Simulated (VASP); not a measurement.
# Se (P3_121) in VASP: electric field gradients with LDA

Aim: the electric field gradients of Se with LDA.

Everything below comes from runs of VASP 6.6.1. Logs are shortened: lines on timing, memory, paths and dates and some standing lists are left out, and cuts for length are marked.

## (1) The cell of the first run

Symmetry: P3_121, No. 152, trigonal system. Conventional cell: a = 4.366 Å, b = 4.366 Å, c = 5.053 Å, α = 90.00°, β = 90.00°, γ = 120.00°. Within 3.2 Å of Se (site symmetry 2) lie 2 Se at 2.40 Å.

## (2) Electric field gradients, LDA (zz strain of +2 %)

Contents of INCAR:

```
SYSTEM = Se
ALGO = Normal
EDIFF = 1E-8
ENCUT = 400
GGA_COMPAT = .FALSE.
ISIF = 2
ISMEAR = -1
LASPH = .TRUE.
LCHARG = .FALSE.
LEFG = .TRUE.
LREAL = .FALSE.
LWAVE = .FALSE.
NBANDS = 16
NELM = 120
PREC = Accurate
SIGMA = 0.03
```

Contents of KPOINTS:

```
k-points
0
G
  6 6 5
  0 0 0
```

Contents of POSCAR:

```
Se
1.0
    4.3661999489      0.0000000000      0.0000000000
   -2.1830999745      3.7812400738      0.0000000000
    0.0000000000      0.0000000000      5.0526720000
Se
3
Direct
    0.2254000000      0.0000000000      0.3333333333
    0.0000000000      0.2254000000      0.6666666667
    0.7746000000      0.7746000000      0.0000000000
```

Potentials or basis: VASP PAW LDA potentials, release 64 (Se).

Started as:

```
$ cat potpaw_LDA.64/Se/POTCAR > POTCAR
$ mpirun -np 1 vasp_std > vasp.out
```

OUTCAR:

```text
SYSTEM = Se
   EDIFF = 1E-8
   ENCUT = 400
   ISIF = 2
   ISMEAR = -1
   LASPH = .TRUE.
   LREAL = .FALSE.
   NELM = 120
   PREC = Accurate

 ion  position               nearest neighbor table
   1  0.225  0.000  0.333-   3 2.40   2 2.40
   2  0.000  0.225  0.667-   3 2.40   1 2.40
   3  0.775  0.775  0.000-   1 2.40   2 2.40

  LATTYP: Found a hexagonal cell.
 ALAT       =     4.3661999489
 C/A-ratio  =     1.1572241444

  Lattice vectors:

 A1 = (   4.3661999489,   0.0000000000,   0.0000000000)
 A2 = (  -2.1830999745,   3.7812400738,   0.0000000000)
 A3 = (   0.0000000000,   0.0000000000,   5.0526720000)

Analysis of symmetry for initial positions (statically):
=====================================================================
 Subroutine PRICEL returns:
 Original cell was already a primitive cell.

 Routine SETGRP: Setting up the symmetry group for a
 hexagonal supercell.

 Subroutine GETGRP returns: Found  6 space group operations
 (whereof  2 operations were pure point group operations)
 out of a pool of 24 trial point group operations.

The static configuration has the point symmetry C_2 .
 The point group associated with its full space group is D_3 .

Analysis of symmetry for dynamics (positions and initial velocities):
=====================================================================
 Subroutine PRICEL returns:
 Original cell was already a primitive cell.

 Routine SETGRP: Setting up the symmetry group for a
 hexagonal supercell.

 Subroutine GETGRP returns: Found  6 space group operations
 (whereof  2 operations were pure point group operations)
 out of a pool of 24 trial point group operations.

The dynamic configuration has the point symmetry C_2 .
 The point group associated with its full space group is D_3 .

 Subroutine INISYM returns: Found  6 space group operations
 (whereof  2 operations are pure point group operations),
 and found     1 'primitive' translations

----------------------------------------------------------------------------------------

                                     Primitive cell

  volume of cell :      83.4178

  direct lattice vectors                    reciprocal lattice vectors
     4.366199949  0.000000000  0.000000000     0.229032113  0.132231752  0.000000000
    -2.183099975  3.781240074  0.000000000     0.000000000  0.264463504  0.000000000
     0.000000000  0.000000000  5.052672000     0.000000000  0.000000000  0.197915083

  length of vectors
     4.366199949  4.366199949  5.052672000     0.264463504  0.264463504  0.197915083

  position of ions in fractional coordinates (direct lattice)
     0.225400000  0.000000000  0.333333333
     0.000000000  0.225400000  0.666666667
     0.774600000  0.774600000  0.000000000

  ion indices of the primitive-cell ions
   primitive index   ion index
                 1           1
                 2           2
                 3           3

----------------------------------------------------------------------------------------

 KPOINTS: k-points

Automatic generation of k-mesh.
 Grid dimensions read from file:
 generate k-points for:    6    6    5

 Generating k-lattice:

  Cartesian coordinates                     Fractional coordinates (reciprocal lattice)
     0.038172019  0.022038625  0.000000000     0.166666667  0.000000000  0.000000000
     0.000000000  0.044077251  0.000000000     0.000000000  0.166666667  0.000000000
     0.000000000  0.000000000  0.039583017     0.000000000  0.000000000  0.200000000

  Length of vectors
     0.044077251  0.044077251  0.039583017

  Shift w.r.t. Gamma in fractional coordinates (k-lattice)
     0.000000000  0.000000000  0.000000000

 Subroutine IBZKPT returns following result:
 ===========================================

 Found     27 irreducible k-points:

 Following reciprocal coordinates:
            Coordinates               Weight
  0.000000  0.000000  0.000000      1.000000
  0.166667  0.000000  0.000000      6.000000
  0.333333  0.000000  0.000000      6.000000
  0.500000  0.000000  0.000000      3.000000
  0.166667  0.166667  0.000000      6.000000
  0.333333  0.166667  0.000000     12.000000
[... 16 lines left out ...]
  0.500000  0.000000  0.400000      6.000000
  0.166667  0.166667  0.400000     12.000000
 [... further k-points ...]
   k-points           NKPTS =     27   k-points in BZ     NKDIM =     27   number of bands    NBANDS=     16
   number of dos      NEDOS =    301   number of ions     NIONS =      3
   total plane-waves  NPLWV =  28224
   dimension x,y,z NGX =    28 NGY =   28 NGZ =   36
   dimension x,y,z NGXF=    56 NGYF=   56 NGZF=   72
   ions per type =               3
   NGX,Y,Z   is equivalent  to a cutoff of  10.66, 10.66, 11.84 a.u.
   NGXF,Y,Z  is equivalent  to a cutoff of  21.32, 21.32, 23.69 a.u.
 SYSTEM =  Se
   PREC   = accura    normal or accurate (medium, high low for compatibility)
   ISTART =      0    job   : 0-new  1-cont  2-samecut
   ICHARG =      2    charge: 1-file 2-atom 10-const
   ISPIN  =      1    spin polarized calculation?
   LNONCOLLINEAR =      F non collinear calculations
   LSORBIT =      F    spin-orbit coupling
   LASPH  =      T    aspherical Exc in radial PAW
   ENCUT  =  400.0 eV  29.40 Ry    5.42 a.u.   7.12  7.12  8.24*2*pi/ulx,y,z
   NELM   =    120;   NELMIN=  2; NELMDL= -5     # of ELM steps
   EDIFF  = 0.1E-07   stopping-criterion for ELM
   LREAL  =      F    real-space projection
   EDIFFG = 0.1E-06   stopping-criterion for IOM
   NSW    =      0    number of steps for IOM
   IBRION =     -1    ionic relax: 0-MD 1-quasi-New 2-CG
   NFREE  =      0    steps in history (QN), initial steepest desc. (CG)
   ISIF   =      2    stress and relaxation
   ISYM   =      2    0-nonsym 1-usesym 2-fastsym
   POTIM  = 0.5000    time-step for ionic-motion
   TEBEG  =    0.0;   TEEND  =   0.0 temperature during run
   PSTRESS=    0.0 pullay stress
   NELECT =      18.0000    total number of electrons
   NUPDOWN=      -1.0000    fix difference up-down
   EMIN   =  10.00;   EMAX   =-10.00  energy-range for DOS
   EFERMI =   0.00;   METHOD = LEGACY
   ISMEAR =    -1;   SIGMA  =   0.03  broadening in eV -4-tet -1-fermi 0-gaus
   EFERMI_NEDOS =   21; number of points for ismear=-14 and -15
   IALGO  =     38    algorithm
   IMIX   =      4    mixing-type and parameters
     AMIX     =   0.40;   BMIX     =  1.00
     AMIX_MAG =   1.60;   BMIX_MAG =  1.00
  volume/ion in A,a.u.               =      27.81       187.64
  Fermi-wavevector in a.u.,A,eV,Ry     =   0.981927  1.855574 13.118482  0.964181
  Thomas-Fermi vector in A             =   2.112971
   LORBIT       =      0    0 simple, 1 ext, 2 COOP (PROOUT), +10 PAW based schemes
   GGA     = CA    functional components
   LHFCALC =     F    Hartree Fock is set to
   AEXX    =    0.0000 exact exchange contribution
   IVDW    =     0    specifies the selected vdW correction
   LEPSILON=     F    determine dielectric tensor
   LRPA    =     F    only Hartree local field effects (RPA)
 non-spin polarized calculation
  energy-cutoff  :      400.00
  volume of cell :       83.42
 maximum number of plane-waves:      1533
   NGX = 15   NGY = 15   NGZ = 17

 number of electron      17.9999998 magnetization

 Free energy of the ion-electron system (eV)
  ---------------------------------------------------
  ext. energy  EPLUGINS =         0.00000000
  ---------------------------------------------------
  free energy    TOTEN  =       -12.30983622 eV

  energy without entropy =      -12.30983622  energy(sigma->0) =      -12.30983622

 E-fermi :   2.9764     XC(G=0):  -9.1094

 val. band max:        2.3414947341   @ k =  -0.1667   0.5000   0.4000
 cond. band min:       3.5624224434   @ k =   0.0000   0.0000   0.4000
 fundamental gap:      1.2209277093
 Fermi energy:         2.9764188896

 k-point     1 :       0.0000    0.0000    0.0000
  band No.  band energies     occupation
      1     -13.2193      2.00000
      2      -9.2776      2.00000
      3      -9.2776      2.00000
      4      -1.2996      2.00000
      5      -1.2996      2.00000
      6      -1.1670      2.00000
[... 8 lines left out ...]
     15       8.7793      0.00000
     16      10.7839      0.00000
[... 420 lines left out ...]
  band No.  band energies     occupation
      1     -12.2631      2.00000
      2     -11.4670      2.00000
      3      -7.8243      2.00000
      4      -2.7811      2.00000
      5      -1.8878      2.00000
      6      -1.2952      2.00000
[... 8 lines left out ...]
     15      10.1809      0.00000
     16      10.5863      0.00000

 [... further k-points ...]

------------------------ aborting loop because EDIFF is reached ----------------------------------------

  FORCE on cell =-STRESS in cart. coord.  units (eV):
  Direction    XX          YY          ZZ          XY          YZ          ZX
  --------------------------------------------------------------------------------------
  -------------------------------------------------------------------------------------
  Total       -1.3268109     -1.3268109     -1.3328486      0.0000000      0.0000000      0.0000000
  in kB      -25.4835906    -25.4835906    -25.5995558      0.0000000      0.0000000      0.0000000
  external PRESSURE =     -25.5222457 kB  Pullay stress =       0.0000000 kB

 VOLUME and BASIS-vectors are now :
 -----------------------------------------------------------------------------
  energy-cutoff  :      400.00
  volume of cell :       83.42
      direct lattice vectors                 reciprocal lattice vectors
     4.366199949  0.000000000  0.000000000     0.229032113  0.132231752  0.000000000
    -2.183099975  3.781240074  0.000000000     0.000000000  0.264463504  0.000000000
     0.000000000  0.000000000  5.052672000     0.000000000  0.000000000  0.197915083

 POSITION                                       TOTAL-FORCE (eV/Angst)
 -----------------------------------------------------------------------------------
      0.98414      0.00000      1.68422         0.045215      0.000000     -0.000000
     -0.49207      0.85229      3.36845        -0.022608      0.039158      0.000000
      1.69103      2.92895      0.00000        -0.022608     -0.039158      0.000000
 -----------------------------------------------------------------------------------
    total drift:                                0.000001      0.000001     -0.000000

  FREE ENERGIE OF THE ION-ELECTRON SYSTEM (eV)
  ---------------------------------------------------
  free  energy   TOTEN  =       -12.3098362154 eV

  energy  without entropy=      -12.3098362152  energy(sigma->0) =      -12.30983622

 Electric field gradients (V/A^2)
---------------------------------------------------------------------
 ion       V_xx      V_yy      V_zz      V_xy      V_xz      V_yz
---------------------------------------------------------------------
   1     165.329  -343.835   178.505     0.001    -0.000   319.576
   2    -216.544    38.039   178.505  -220.474  -276.761  -159.788
   3    -216.544    38.039   178.505   220.476   276.761  -159.788
---------------------------------------------------------------------

 Electric field gradients after diagonalization (V/A^2)
 (convention: |V_zz| > |V_xx| > |V_yy|)
----------------------------------------------------------------------
 ion       V_xx      V_yy      V_zz     asymmetry (V_yy - V_xx)/ V_zz
----------------------------------------------------------------------
   1     330.056   165.329  -495.385       0.333
   2     330.056   165.329  -495.385       0.333
   3     330.056   165.331  -495.386       0.333
----------------------------------------------------------------------

           NMR quadrupolar parameters

 Cq : quadrupolar parameter    Cq=e*Q*V_zz/h
 eta: asymmetry parameters     (V_yy - V_xx)/ V_zz
 Q  : nuclear electric quadrupole moment in mb (millibarn)
----------------------------------------------------------------------
 ion       Cq(MHz)       eta       Q (mb)
----------------------------------------------------------------------
   1      -1.198       0.333       1.000
   2      -1.198       0.333       1.000
   3      -1.198       0.333       1.000
----------------------------------------------------------------------
```

Run time: 14 s. Hardware: 1 thread of Intel Xeon (Emerald Rapids), shared host; peak memory 0.15 GiB.

Results:

| Quantity | Value |
| --- | --- |
| Free energy | -12.3098 eV |
| Pressure | -2.6 GPa |
| Largest force | 0.045 eV/Å |
| Band gap on the k mesh | 1.22 eV (least direct gap 1.23 eV) |
| Largest electric field gradient by atom | Se -495.4 V/Å² |

Forces on the atoms (eV/Å):
```
Se   0.045  0.000  0.000
Se  -0.023  0.039  0.000
Se  -0.023 -0.039  0.000
```

Levels at points of the mesh, in eV from the valence-band top:
```tsv
k point	band 6	band 7	band 8	band 9	band 10	band 11	band 12	band 13
(0.00, 0.00, 0.00)	-3.51	-1.81	-1.81	-0.25	1.81	1.81	2.24	5.95
(0.50, 0.00, 0.00)	-3.23	-2.80	-1.62	-0.86	1.88	2.31	4.06	5.23
```

Electric field gradients, principal values (V/Å²):
```tsv
atom	least	middle	greatest (by size)
1 Se	165.329	330.056	-495.385
2 Se	165.329	330.056	-495.385
3 Se	165.331	330.056	-495.386
```

Caveat: the cell differs from its parent crystal (zz strain of +2 %); without QUAD_EFG the Cq values of the log hold for a quadrupole moment of 1 mb, not for the nuclei.
